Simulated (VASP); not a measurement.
# Te2Mo in VASP: a series of runs

The runs below take Te2Mo through single point, with r2SCANh, PBE0.

Everything below comes from runs of VASP 6.6.1. Logs are shortened: lines on timing, memory, paths and dates and some standing lists are left out, and cuts for length are marked.

## 1. The cell of the first run

The cell holds a slab with vacuum, 3 atoms: a = 3.561 Å, b = 3.561 Å, c = 31.534 Å, α = 90.00°, β = 90.00°, γ = 120.00°.

## 2. Single point, r2SCANh

Input file POSCAR:

```
Te2Mo
1.0
    3.5613615028      0.0000000000      0.0000000000
   -1.7806807514      3.0842295335      0.0000000000
    0.0000000000      0.0000000000     31.5341825584
Mo Te
1 2
Direct
    0.3333333333      0.6666666667      0.2854045759
    0.6666666667      0.3333333333      0.3421377286
    0.6666666667      0.3333333333      0.2286714232
```

Input file INCAR.step1:

```
PREC = Accurate ; ENCUT = 520
EDIFF = 1E-5 ; ISMEAR = 0
SIGMA = 0.01 ; LREAL = False
LASPH = True ; NELM = 80
ALGO = Normal ; ISIF = 2
LWAVE = True ; LCHARG = False
LDIPOL = True ; IDIPOL = 3
DIPOL = 0.5 0.5 0.285 ; NBANDS = 20
GGA = PE
```

Input file INCAR.step2:

```
PREC = Accurate ; ENCUT = 520
EDIFF = 1E-6 ; ISMEAR = 0
SIGMA = 0.01 ; LREAL = False
LASPH = True ; NELM = 80
ALGO = Normal ; ISIF = 2
LWAVE = False ; LCHARG = False
LDIPOL = True ; IDIPOL = 3
DIPOL = 0.5 0.5 0.285 ; METAGGA = R2SCAN
LHFCALC = True ; AEXX = 0.1
LMIXTAU = True ; PRECFOCK = Normal
NBANDS = 20 ; ISTART = 1
```

Input file KPOINTS:

```
regular mesh
0
Gamma
  6 6 1
```

Potentials or basis: VASP PAW PBE potentials, release 64 (Mo_sv, Te).

On the command line:

```
$ cat potpaw_PBE.64/Mo_sv/POTCAR potpaw_PBE.64/Te/POTCAR > POTCAR
$ cp INCAR.step1 INCAR
$ mpirun -np 1 vasp_std > vasp.out
$ cp INCAR.step2 INCAR
$ mpirun -np 1 vasp_std > vasp.out
```

OUTCAR:

```text
PREC = Accurate
   ENCUT = 520
   EDIFF = 1E-6
   ISMEAR = 0
   LREAL = False
   LASPH = True
   NELM = 80
   ISIF = 2
   METAGGA = R2SCAN
   LHFCALC = True
   AEXX = 0.1
   PRECFOCK = Normal
   ISTART = 1

 ion  position               nearest neighbor table
   1  0.333  0.667  0.285-   2 2.73   3 2.73   2 2.73   3 2.73   2 2.73   3 2.73
   2  0.667  0.333  0.342-   1 2.73   1 2.73   1 2.73   3 3.58
   3  0.667  0.333  0.229-   1 2.73   1 2.73   1 2.73   2 3.58

  LATTYP: Found a hexagonal cell.
 ALAT       =     3.5613615028
 C/A-ratio  =     8.8545300817

  Lattice vectors:

 A1 = (   3.5613615028,   0.0000000000,   0.0000000000)
 A2 = (  -1.7806807514,   3.0842295335,   0.0000000000)
 A3 = (   0.0000000000,   0.0000000000,  31.5341825584)

Analysis of symmetry for initial positions (statically):
=====================================================================
 Subroutine PRICEL returns:
 Original cell was already a primitive cell.

 Routine SETGRP: Setting up the symmetry group for a
 hexagonal supercell.

 Subroutine GETGRP returns: Found 12 space group operations
 (whereof  6 operations were pure point group operations)
 out of a pool of 24 trial point group operations.

The static configuration has the point symmetry C_3v.
 The point group associated with its full space group is D_3h.

Analysis of symmetry for dynamics (positions and initial velocities):
=====================================================================
 Subroutine PRICEL returns:
 Original cell was already a primitive cell.

 Routine SETGRP: Setting up the symmetry group for a
 hexagonal supercell.

 Subroutine GETGRP returns: Found 12 space group operations
 (whereof  6 operations were pure point group operations)
 out of a pool of 24 trial point group operations.

The dynamic configuration has the point symmetry C_3v.
 The point group associated with its full space group is D_3h.

 Subroutine INISYM returns: Found 12 space group operations
 (whereof  6 operations are pure point group operations),
 and found     1 'primitive' translations

----------------------------------------------------------------------------------------

                                     Primitive cell

  volume of cell :     346.3732

  direct lattice vectors                    reciprocal lattice vectors
     3.561361503  0.000000000  0.000000000     0.280791489  0.162115042  0.000000000
    -1.780680751  3.084229533  0.000000000     0.000000000  0.324230084  0.000000000
     0.000000000  0.000000000 31.534182558     0.000000000  0.000000000  0.031711620

  length of vectors
     3.561361503  3.561361503 31.534182558     0.324230084  0.324230084  0.031711620

  position of ions in fractional coordinates (direct lattice)
     0.333333333  0.666666667  0.285404576
     0.666666667  0.333333333  0.342137729
     0.666666667  0.333333333  0.228671423

  ion indices of the primitive-cell ions
   primitive index   ion index
                 1           1
                 2           2
                 3           3

----------------------------------------------------------------------------------------

 KPOINTS: regular mesh

Automatic generation of k-mesh.
 Grid dimensions read from file:
 generate k-points for:    6    6    1

 Generating k-lattice:

  Cartesian coordinates                     Fractional coordinates (reciprocal lattice)
     0.046798582  0.027019174  0.000000000     0.166666667  0.000000000  0.000000000
     0.000000000  0.054038347  0.000000000     0.000000000  0.166666667  0.000000000
     0.000000000  0.000000000  0.031711620     0.000000000  0.000000000  1.000000000

  Length of vectors
     0.054038347  0.054038347  0.031711620

  Shift w.r.t. Gamma in fractional coordinates (k-lattice)
     0.000000000  0.000000000  0.000000000

 Subroutine IBZKPT returns following result:
 ===========================================

 Found      7 irreducible k-points:

 Following reciprocal coordinates:
            Coordinates               Weight
  0.000000  0.000000  0.000000      1.000000
  0.166667  0.000000  0.000000      6.000000
  0.333333  0.000000  0.000000      6.000000
  0.500000  0.000000  0.000000      3.000000
  0.166667  0.166667  0.000000      6.000000
  0.333333  0.166667  0.000000     12.000000
  0.333333  0.333333  0.000000      2.000000
   k-points           NKPTS =      7   k-points in BZ     NKDIM =     36   number of bands    NBANDS=     20
   number of dos      NEDOS =    301   number of ions     NIONS =      3
   total plane-waves  NPLWV = 188160
   dimension x,y,z NGX =    28 NGY =   28 NGZ =  240
   dimension x,y,z NGXF=    56 NGYF=   56 NGZF=  480
   ions per type =               1   2
   NGX,Y,Z   is equivalent  to a cutoff of  13.07, 13.07, 12.65 a.u.
   NGXF,Y,Z  is equivalent  to a cutoff of  26.14, 26.14, 25.31 a.u.
 SYSTEM =  unknown system
   PREC   = accura    normal or accurate (medium, high low for compatibility)
   ISTART =      1    job   : 0-new  1-cont  2-samecut
   ICHARG =      0    charge: 1-file 2-atom 10-const
   ISPIN  =      1    spin polarized calculation?
   LNONCOLLINEAR =      F non collinear calculations
   LSORBIT =      F    spin-orbit coupling
   LASPH  =      T    aspherical Exc in radial PAW
   ENCUT  =  520.0 eV  38.22 Ry    6.18 a.u.   6.62  6.62 58.63*2*pi/ulx,y,z
   NELM   =     80;   NELMIN=  2; NELMDL=  0     # of ELM steps
   EDIFF  = 0.1E-05   stopping-criterion for ELM
   LREAL  =      F    real-space projection
   EDIFFG = 0.1E-04   stopping-criterion for IOM
   NSW    =      0    number of steps for IOM
   IBRION =     -1    ionic relax: 0-MD 1-quasi-New 2-CG
   NFREE  =      0    steps in history (QN), initial steepest desc. (CG)
   ISIF   =      2    stress and relaxation
   ISYM   =      3    0-nonsym 1-usesym 2-fastsym
   POTIM  = 0.5000    time-step for ionic-motion
   TEBEG  =    0.0;   TEEND  =   0.0 temperature during run
   PSTRESS=    0.0 pullay stress
   NELECT =      26.0000    total number of electrons
   NUPDOWN=      -1.0000    fix difference up-down
   EMIN   =  10.00;   EMAX   =-10.00  energy-range for DOS
   EFERMI =   0.00;   METHOD = LEGACY
   ISMEAR =     0;   SIGMA  =   0.01  broadening in eV -4-tet -1-fermi 0-gaus
   EFERMI_NEDOS =   21; number of points for ismear=-14 and -15
   IALGO  =     38    algorithm
   IMIX   =      1    mixing-type and parameters
     AMIX     =   0.40;   BMIX     =  1.00
     AMIX_MAG =   1.60;   BMIX_MAG =  1.00
  volume/ion in A,a.u.               =     115.46       779.15
  Fermi-wavevector in a.u.,A,eV,Ry     =   0.690586  1.305019  6.488743  0.476909
  Thomas-Fermi vector in A             =   1.771996
   LORBIT       =      0    0 simple, 1 ext, 2 COOP (PROOUT), +10 PAW based schemes
   METAGGA = R2SCAN    functional components
   LHFCALC =     T    Hartree Fock is set to
   PRECFOCK=normal    Normal, Fast or Accurate (Low or Medium for compatibility)
   ENCUT4O =  -1.0   cutoff for four orbital integrals eV
   NKREDX  =     1    reduce k-point grid by
   NKREDY  =     1    reduce k-point grid by
   NKREDZ  =     1    reduce k-point grid by
   AEXX    =    0.1000 exact exchange contribution
   HFSCREEN=    0.0000 screening length (either q_TF or 0.3 A-1)
   HFSCREENC=   0.0000 screening length for correlation (either q_TF or 0.3 A-1)
   ENCUTFOCK=  -1.0 apply spherical cutoff to Coloumb kernel
   IVDW    =     0    specifies the selected vdW correction
   LEPSILON=     F    determine dielectric tensor
   LRPA    =     F    only Hartree local field effects (RPA)
 non-spin polarized calculation
 Gauss-broadening in eV      SIGMA  =   0.01
  energy-cutoff  :      520.00
  volume of cell :      346.37
 maximum number of plane-waves:      9441
 NGX is ok and might be reduce to    28
  NGX = 20; NGY = 20; NGZ =180

 dipolmoment           0.000000      0.000000     -0.000001 electrons x Angstroem

 number of electron      26.0000001 magnetization

 dipolmoment           0.000000      0.000000      0.000007 electrons x Angstroem

 Free energy of the ion-electron system (eV)
  ---------------------------------------------------
  ext. energy  EPLUGINS =         0.00000000
  ---------------------------------------------------
  free energy    TOTEN  =       -74.26367627 eV

  energy without entropy =      -74.26367627  energy(sigma->0) =      -74.26367627

 E-fermi :  -2.3835     XC(G=0):  -2.4158

 val. band max:       -2.4873765833   @ k =   0.3333   0.3333   0.0000
 cond. band min:      -0.9476439043   @ k =   0.3333   0.3333   0.0000
 fundamental gap:      1.5397326790
 Fermi energy:        -2.3834797936

 k-point     1 :       0.0000    0.0000    0.0000
  band No.  band energies     occupation
      1     -66.5410      2.00000
      2     -39.4821      2.00000
      3     -39.3801      2.00000
      4     -39.3801      2.00000
      5     -16.0789      2.00000
      6     -14.9743      2.00000
[... 12 lines left out ...]
     19       2.8362      0.00000
     20       2.9339      0.00000

 k-point     2 :       0.1667    0.0000    0.0000
  band No.  band energies     occupation
      1     -66.5383      2.00000
      2     -39.4745      2.00000
      3     -39.4157      2.00000
      4     -39.3886      2.00000
      5     -15.6805      2.00000
      6     -14.7056      2.00000
[... 12 lines left out ...]
     19       3.2844      0.00000
     20       3.3820      0.00000

 k-point     3 :       0.3333    0.0000    0.0000
  band No.  band energies     occupation
      1     -66.5330      2.00000
      2     -39.4863      2.00000
      3     -39.4589      2.00000
      4     -39.4056      2.00000
      5     -14.6779      2.00000
      6     -14.0425      2.00000
[... 12 lines left out ...]
     19       4.3113      0.00000
     20       4.4624      0.00000

 k-point     4 :       0.5000    0.0000    0.0000
  band No.  band energies     occupation
      1     -66.5303      2.00000
      2     -39.5214      2.00000
      3     -39.4511      2.00000
      4     -39.4142      2.00000
      5     -13.9740      2.00000
      6     -13.6046      2.00000
[... 12 lines left out ...]
     19       4.3915      0.00000
     20       5.1342      0.00000

 k-point     5 :       0.1667    0.1667    0.0000
  band No.  band energies     occupation
      1     -66.5343      2.00000
      2     -39.4629      2.00000
      3     -39.4622      2.00000
      4     -39.4078      2.00000
      5     -14.9707      2.00000
      6     -14.2307      2.00000
[... 12 lines left out ...]
     19       4.1547      0.00000
     20       4.2405      0.00000

 k-point     6 :       0.3333    0.1667    0.0000
  band No.  band energies     occupation
      1     -66.5303      2.00000
      2     -39.5036      2.00000
      3     -39.4512      2.00000
      4     -39.4318      2.00000
      5     -14.0214      2.00000
      6     -13.6154      2.00000
[... 12 lines left out ...]
     19       5.3091      0.00000
     20       5.3128      0.00000

 k-point     7 :       0.3333    0.3333    0.0000
  band No.  band energies     occupation
      1     -66.5290      2.00000
      2     -39.4855      2.00000
      3     -39.4714      2.00000
      4     -39.4473      2.00000
      5     -13.6537      2.00000
      6     -13.3680      2.00000
[... 12 lines left out ...]
     19       3.6073      0.00000
     20       5.8784      0.00000

------------------------ aborting loop because EDIFF is reached ----------------------------------------

 vacuum level on the upper side and lower side of the slab       (xc-potential included)         0.001         0.001

  FORCE on cell =-STRESS in cart. coord.  units (eV):
  Direction    XX          YY          ZZ          XY          YZ          ZX
  --------------------------------------------------------------------------------------
  -------------------------------------------------------------------------------------
  Total       -0.6285772     -0.6285772     -0.5909219      0.0000000      0.0000000      0.0000000
  in kB       -2.9075347     -2.9075347     -2.7333567      0.0000000      0.0000000      0.0000000
  external PRESSURE =      -2.8494754 kB  Pullay stress =       0.0000000 kB

 VOLUME and BASIS-vectors are now :
 -----------------------------------------------------------------------------
  energy-cutoff  :      520.00
  volume of cell :      346.37
      direct lattice vectors                 reciprocal lattice vectors
     3.561361503  0.000000000  0.000000000     0.280791489  0.162115042  0.000000000
    -1.780680751  3.084229533  0.000000000     0.000000000  0.324230084  0.000000000
     0.000000000  0.000000000 31.534182558     0.000000000  0.000000000  0.031711620

 POSITION                                       TOTAL-FORCE (eV/Angst)
 -----------------------------------------------------------------------------------
     -0.00000      2.05615      9.00000        -0.000000     -0.000000      0.000000
      1.78068      1.02808     10.78903         0.000000      0.000000     -0.154138
      1.78068      1.02808      7.21097         0.000000      0.000000      0.154138
 -----------------------------------------------------------------------------------
    total drift:                                0.000000     -0.000000      0.000019

  FREE ENERGIE OF THE ION-ELECTRON SYSTEM (eV)
  ---------------------------------------------------
  free  energy   TOTEN  =       -74.2636762750 eV

  energy  without entropy=      -74.2636762750  energy(sigma->0) =      -74.26367627

 vacuum level on the upper side and lower side of the slab         2.778         2.778
```

It took 74 min on 1 thread of AMD EPYC 9755, shared host; peak memory 0.53 GiB.

Results:

| Property | Result |
| --- | --- |
| Free energy | -74.2637 eV |
| Largest force | 0.154 eV/Å |
| Band gap on the k mesh | 1.54 eV |

Forces in eV/Å, atoms in the order of the input:
```
Mo   0.000  0.000  0.000
Te   0.000  0.000 -0.154
Te   0.000  0.000  0.154
```

Levels at points of the mesh, in eV from the valence-band top:
```csv
k point,band 11,band 12,band 13,band 14,band 15,band 16
"(0.00, 0.00, 0.00)",-1.07,-1.07,-0.45,3.66,3.66,4.00
"(0.50, 0.00, 0.00)",-1.82,-0.82,-0.51,1.91,2.33,4.06
```

Caveat: the PAW data sets were made with another functional, which shifts forces and pressure a little; spin-orbit coupling is left out, which moves the levels of the heavy elements.

## 3. Single point, PBE0

POSCAR is that of step 2.

Input file INCAR.step1:

```
SYSTEM = Te2Mo
PREC = Accurate
ENCUT = 520
EDIFF = 1E-5
ISMEAR = 0
SIGMA = 0.01
LREAL = .FALSE.
LASPH = .TRUE.
NELM = 80
ALGO = Normal
ISIF = 2
LWAVE = .TRUE.
LDIPOL = .TRUE.
IDIPOL = 3
DIPOL = 0.5 0.5 0.285
GGA = PE
NBANDS = 20
```

Input file INCAR.step2:

```
SYSTEM = Te2Mo
PREC = Accurate
ENCUT = 520
EDIFF = 1E-7
ISMEAR = 0
SIGMA = 0.01
LREAL = .FALSE.
LASPH = .TRUE.
NELM = 80
ALGO = Normal
ISIF = 2
LWAVE = .FALSE.
LCHARG = .TRUE.
LDIPOL = .TRUE.
IDIPOL = 3
DIPOL = 0.5 0.5 0.285
GGA = PE
LHFCALC = .TRUE.
AEXX = 0.25
PRECFOCK = Normal
LELF = .TRUE.
LVHAR = .TRUE.
LVACPOTAV = .TRUE.
ISTART = 1
NBANDS = 20
```

Input file KPOINTS:

```
Automatic mesh
0
G
  6 6 1
  0 0 0
```

Potentials or basis: VASP PAW PBE potentials, release 64 (Mo_sv, Te).

On the command line:

```
$ cat potpaw_PBE.64/Mo_sv/POTCAR potpaw_PBE.64/Te/POTCAR > POTCAR
$ cp INCAR.step1 INCAR
$ mpirun -np 1 vasp_std > vasp.out
$ cp INCAR.step2 INCAR
$ mpirun -np 1 vasp_std > vasp.out
```

Run time: 60 min. Hardware: 1 thread of Oxide Virtual Turin-like, shared host; peak memory 0.51 GiB.

Results (log left out):

| Property | Result |
| --- | --- |
| Free energy | -24.0044 eV |
| Largest force | 0.304 eV/Å |
| Band gap on the k mesh | 2.13 eV |
| Ionisation potential of the upper face | 5.57 eV |

Forces in eV/Å, atoms in the order of the input:
```
Mo   0.000  0.000  0.000
Te   0.000  0.000 -0.304
Te   0.000  0.000  0.304
```

Levels at points of the mesh, in eV from the valence-band top:
```tsv
k point	band 9	band 10	band 11	band 12	band 13	band 14	band 15	band 16	band 17	band 18
(0.00, 0.00, 0.00)	-2.08	-1.94	-1.08	-1.08	-0.49	4.34	4.34	4.70	4.70	5.24
(0.50, 0.00, 0.00)	-3.87	-2.71	-1.89	-0.88	-0.50	2.53	2.99	4.66	5.12	5.32
```

Caveat: the PAW data sets were made with another functional, which shifts forces and pressure a little; spin-orbit coupling is left out, which moves the levels of the heavy elements.
